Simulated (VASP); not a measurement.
# Sr (P6_3/mmc) in VASP: further runs

Sr is run at these levels: PBEsol; tasks: single point.

Program: VASP 6.6.1. These are calculated values, not measurements. Logs are shortened: lines on timing, memory, paths and dates and some standing lists are left out, and cuts for length are marked.

## Step 1: The cell of the first run

It takes space group P6_3/mmc (No. 194, hexagonal). Conventional cell: a = 3.965 Å, b = 3.965 Å, c = 6.486 Å, α = 90.00°, β = 90.00°, γ = 120.00°. Sr (site symmetry -6m2) has 12 Sr at 3.97 Å within 5.2 Å.

This isn't the form of Sr at room conditions, which is fcc.

## Step 2: Single point, PBEsol (strain -0.080 along x and y, -0.080 along z)

INCAR reads:

```
SYSTEM = Sr
PREC = Accurate
ENCUT = 520
EDIFF = 1E-6
ISMEAR = 0
SIGMA = 0.15
LREAL = .False.
LASPH = .True.
NELM = 80
ALGO = Fast
ISIF = 2
LWAVE = .False.
LCHARG = .False.
GGA = PS
NBANDS = 17
```

KPOINTS reads:

```
Automatic mesh
0
Gamma
  12 12 8
  0 0 0
```

POSCAR reads:

```
Sr
1.0
    3.9652002030      0.0000000000      0.0000000000
   -1.9826001015      3.4339641069      0.0000000000
    0.0000000000      0.0000000000      6.4860000000
Sr
2
Direct
    0.3333333333      0.6666666667      0.2500000000
    0.6666666667      0.3333333333      0.7500000000
```

Potentials or basis: VASP PAW PBE potentials, release 64 (Sr_sv).

On the command line:

```sh
cat potpaw_PBE.64/Sr_sv/POTCAR > POTCAR
mpirun -np 1 vasp_std > vasp.out
```

OUTCAR:

```text
SYSTEM = Sr
   PREC = Accurate
   ENCUT = 520
   EDIFF = 1E-6
   ISMEAR = 0
   LREAL = .False.
   LASPH = .True.
   NELM = 80
   ISIF = 2
   GGA = PS

 ion  position               nearest neighbor table
   1  0.333  0.667  0.250-   2 3.97   2 3.97   2 3.97   2 3.97   2 3.97   2 3.97
   2  0.667  0.333  0.750-   1 3.97   1 3.97   1 3.97   1 3.97   1 3.97   1 3.97

  LATTYP: Found a hexagonal cell.
 ALAT       =     3.9652002030
 C/A-ratio  =     1.6357307747

  Lattice vectors:

 A1 = (   3.9652002030,   0.0000000000,   0.0000000000)
 A2 = (  -1.9826001015,   3.4339641069,   0.0000000000)
 A3 = (   0.0000000000,   0.0000000000,   6.4860000000)

Analysis of symmetry for initial positions (statically):
=====================================================================
 Subroutine PRICEL returns:
 Original cell was already a primitive cell.

 Routine SETGRP: Setting up the symmetry group for a
 hexagonal supercell.

 Subroutine GETGRP returns: Found 24 space group operations
 (whereof 12 operations were pure point group operations)
 out of a pool of 24 trial point group operations.

The static configuration has the point symmetry D_3d.
 The point group associated with its full space group is D_6h.

Analysis of symmetry for dynamics (positions and initial velocities):
=====================================================================
 Subroutine PRICEL returns:
 Original cell was already a primitive cell.

 Routine SETGRP: Setting up the symmetry group for a
 hexagonal supercell.

 Subroutine GETGRP returns: Found 24 space group operations
 (whereof 12 operations were pure point group operations)
 out of a pool of 24 trial point group operations.

The dynamic configuration has the point symmetry D_3d.
 The point group associated with its full space group is D_6h.

 Subroutine INISYM returns: Found 24 space group operations
 (whereof 12 operations are pure point group operations),
 and found     1 'primitive' translations

----------------------------------------------------------------------------------------

                                     Primitive cell

  volume of cell :      88.3157

  direct lattice vectors                    reciprocal lattice vectors
     3.965200203  0.000000000  0.000000000     0.252194076  0.145604317  0.000000000
    -1.982600102  3.433964107  0.000000000     0.000000000  0.291208635  0.000000000
     0.000000000  0.000000000  6.486000000     0.000000000  0.000000000  0.154178230

[... 83 lines left out ...]
   EDIFF  = 0.1E-05   stopping-criterion for ELM
   LREAL  =      F    real-space projection
   EDIFFG = 0.1E-04   stopping-criterion for IOM
   NSW    =      0    number of steps for IOM
   IBRION =     -1    ionic relax: 0-MD 1-quasi-New 2-CG
   NFREE  =      0    steps in history (QN), initial steepest desc. (CG)
   ISIF   =      2    stress and relaxation
   ISYM   =      2    0-nonsym 1-usesym 2-fastsym
   POTIM  = 0.5000    time-step for ionic-motion
   TEBEG  =    0.0;   TEEND  =   0.0 temperature during run
   PSTRESS=    0.0 pullay stress
   NELECT =      20.0000    total number of electrons
   NUPDOWN=      -1.0000    fix difference up-down
   EMIN   =  10.00;   EMAX   =-10.00  energy-range for DOS
   EFERMI =   0.00;   METHOD = LEGACY
   ISMEAR =     0;   SIGMA  =   0.15  broadening in eV -4-tet -1-fermi 0-gaus
   EFERMI_NEDOS =   21; number of points for ismear=-14 and -15
   IALGO  =     68    algorithm
   IMIX   =      4    mixing-type and parameters
     AMIX     =   0.40;   BMIX     =  1.00
     AMIX_MAG =   1.60;   BMIX_MAG =  1.00
  volume/ion in A,a.u.               =      44.16       297.99
  Fermi-wavevector in a.u.,A,eV,Ry     =   0.997866  1.885693 13.547818  0.995737
  Thomas-Fermi vector in A             =   2.130051
   LORBIT       =      0    0 simple, 1 ext, 2 COOP (PROOUT), +10 PAW based schemes
   GGA     = PS    functional components
   LHFCALC =     F    Hartree Fock is set to
   AEXX    =    0.0000 exact exchange contribution
   IVDW    =     0    specifies the selected vdW correction
   LEPSILON=     F    determine dielectric tensor
   LRPA    =     F    only Hartree local field effects (RPA)
 non-spin polarized calculation
 RMM-DIIS sequential band-by-band and
 Gauss-broadening in eV      SIGMA  =   0.15
  energy-cutoff  :      520.00
  volume of cell :       88.32
 maximum number of plane-waves:      2424
 NGX is ok and might be reduce to    30

 number of electron      20.0000000 magnetization

 Free energy of the ion-electron system (eV)
  ---------------------------------------------------
  ext. energy  EPLUGINS =         0.00000000
  ---------------------------------------------------
  free energy    TOTEN  =        -3.56147569 eV

  energy without entropy =       -3.53350597  energy(sigma->0) =       -3.54749083

 E-fermi :   2.2757     XC(G=0):  -8.1460

 val. band max:        2.2686280109   @ k =   0.3333   0.2500   0.0000
 cond. band min:       2.2774139041   @ k =   0.3333   0.3333   0.0000
 fundamental gap:      0.0087858932
 Fermi energy:         2.2756892173

 k-point     1 :       0.0000    0.0000    0.0000
  band No.  band energies     occupation
      1     -33.8230      2.00000
      2     -33.7841      2.00000
      3     -16.0782      2.00000
      4     -15.7144      2.00000
      5     -15.7144      2.00000
      6     -15.6595      2.00000
[... 457 lines left out ...]
      4     -15.9266      2.00000
      5     -15.9007      2.00000
      6     -15.7838      2.00000
[... 9 lines left out ...]
     16       6.4013      0.00000
     17       6.5639      0.00000

 [... further k-points ...]

------------------------ aborting loop because EDIFF is reached ----------------------------------------

  FORCE on cell =-STRESS in cart. coord.  units (eV):
  Direction    XX          YY          ZZ          XY          YZ          ZX
  --------------------------------------------------------------------------------------
  -------------------------------------------------------------------------------------
  Total        1.3992207      1.3992207      1.5842572      0.0000000      0.0000000      0.0000000
  in kB       25.3839383     25.3839383     28.7407734      0.0000000      0.0000000      0.0000000
  external PRESSURE =      26.5028833 kB  Pullay stress =       0.0000000 kB

 VOLUME and BASIS-vectors are now :
 -----------------------------------------------------------------------------
  energy-cutoff  :      520.00
  volume of cell :       88.32
      direct lattice vectors                 reciprocal lattice vectors
     3.965200203  0.000000000  0.000000000     0.252194076  0.145604317  0.000000000
    -1.982600102  3.433964107  0.000000000     0.000000000  0.291208635  0.000000000
     0.000000000  0.000000000  6.486000000     0.000000000  0.000000000  0.154178230

 POSITION                                       TOTAL-FORCE (eV/Angst)
 -----------------------------------------------------------------------------------
     -0.00000      2.28931      1.62150         0.000000     -0.000000      0.000000
      1.98260      1.14465      4.86450        -0.000000      0.000000      0.000000
 -----------------------------------------------------------------------------------
    total drift:                               -0.000000      0.000000     -0.000000

  FREE ENERGIE OF THE ION-ELECTRON SYSTEM (eV)
  ---------------------------------------------------
  free  energy   TOTEN  =        -3.5614756945 eV

  energy  without entropy=       -3.5335059651  energy(sigma->0) =       -3.54749083
```

stdout:

```text
POSCAR found type information on POSCAR Sr
 POSCAR found :  1 types and       2 ions
 scaLAPACK will be used
 -----------------------------------------------------------------------------
|                                                                             |
|                                                                             |
|     You enforced a specific xc type in the INCAR file but a different       |
|     I HOPE YOU KNOW WHAT YOU ARE DOING!                                     |
|                                                                             |
 -----------------------------------------------------------------------------

 LDA part: xc-table for (Slater+PW92), standard interpolation
 POSCAR, INCAR and KPOINTS ok, starting setup
 FFT: planning ... GRIDC
 FFT: planning ... GRID_SOFT
 FFT: planning ... GRID
 WAVECAR not read
 entering main loop
WARNING in EDDRMM: call to ZHEGV failed, returncode =   8  4     10
WARNING in EDDRMM: call to ZHEGV failed, returncode =   6  3      9
WARNING in EDDRMM: call to ZHEGV failed, returncode =   6  3     10
WARNING in EDDRMM: call to ZHEGV failed, returncode =   6  3     14
```

It took 4.6 min on 1 thread of Intel Xeon 8259CL, shared host; peak memory 0.28 GiB.

Results:

```
Free energy            : -3.5615 eV
Pressure               : 2.7 GPa
Band gap on the k mesh : zero (bands 10 and 11 overlap by 0.27 eV)
```

Stress tensor (GPa, compression positive):
```
2.54 0.00 0.00
0.00 2.54 0.00
0.00 0.00 2.87
```

Caveat: the cell differs from its parent crystal (strain -0.080 along x and y, -0.080 along z); the PAW data sets were made with another functional, which shifts forces and pressure a little.

## Step 3: Single point, PBEsol (strain -0.080 along x and y, -0.040 along z)

INCAR reads:

```
SYSTEM = Sr
PREC     = Accurate       ! precision mode
ENCUT    = 520            ! plane-wave cutoff, eV
EDIFF    = 1E-6           ! SCF threshold, eV
ISMEAR   = 0              ! smearing method
SIGMA    = 0.15           ! smearing width, eV
LREAL    = .False.        ! projectors in reciprocal space
LASPH    = .True.         ! aspherical terms in the spheres
NELM     = 60             ! most SCF steps
ALGO     = Fast           ! electronic algorithm
ISIF     = 2              ! what is computed and relaxed
LWAVE    = .False.        ! write WAVECAR
LCHARG   = .True.         ! write CHGCAR
GGA      = PS             ! functional
LELF     = .True.         ! ELF
LVHAR    = .True.       
NBANDS   = 17             ! bands
```

KPOINTS is that of step 2.

POSCAR, as its differences from that of step 2:

```diff
@@ -4,3 +4,3 @@
    -1.9826001015      3.4339641069      0.0000000000
-    0.0000000000      0.0000000000      6.4860000000
+    0.0000000000      0.0000000000      6.7680000000
 Sr
```

Potentials or basis: VASP PAW PBE potentials, release 64 (Sr_sv).

On the command line:

```sh
cat potpaw_PBE.64/Sr_sv/POTCAR > POTCAR
mpirun -np 1 vasp_std > vasp.out
```

It took 4.6 min on 1 thread of Intel Xeon 8259CL, shared host; peak memory 0.29 GiB.

It converged, with:

```yaml
Free_energy: -3.6079 eV
Pressure: 1.8 GPa
Band_gap_on_the_k_mesh: zero (bands 10 and 11 overlap by 0.32 eV)
```

Stress tensor (GPa, compression positive):
```
2.25 0.00 0.00
0.00 2.25 0.00
0.00 0.00 1.05
```

Levels at points of the mesh, in eV from the Fermi level:
```csv
k point,band 6,band 7,band 8,band 9,band 10,band 11,band 12,band 13,band 14,band 15
"(0.00, 0.00, 0.00)",-18.04,-18.03,-18.03,-3.90,-1.34,0.19,2.24,2.55,2.55,2.98
"(0.50, 0.00, 0.00)",-18.16,-18.10,-18.09,-1.07,-0.47,-0.11,0.33,1.42,2.06,2.54
"(0.00, 0.00, 0.50)",-18.05,-18.05,-18.05,-2.87,-2.87,1.21,1.21,2.58,2.58,2.58
"(0.50, 0.00, 0.50)",-18.13,-18.13,-18.13,-0.92,-0.92,0.46,0.46,1.42,1.42,3.48
```

Caveat: the cell differs from its parent crystal (strain -0.080 along x and y, -0.040 along z); the PAW data sets were made with another functional, which shifts forces and pressure a little.

(Part 1 of 2 ends here.)

The gap in the log of VASP goes by the Fermi energy; the results here count the filled bands.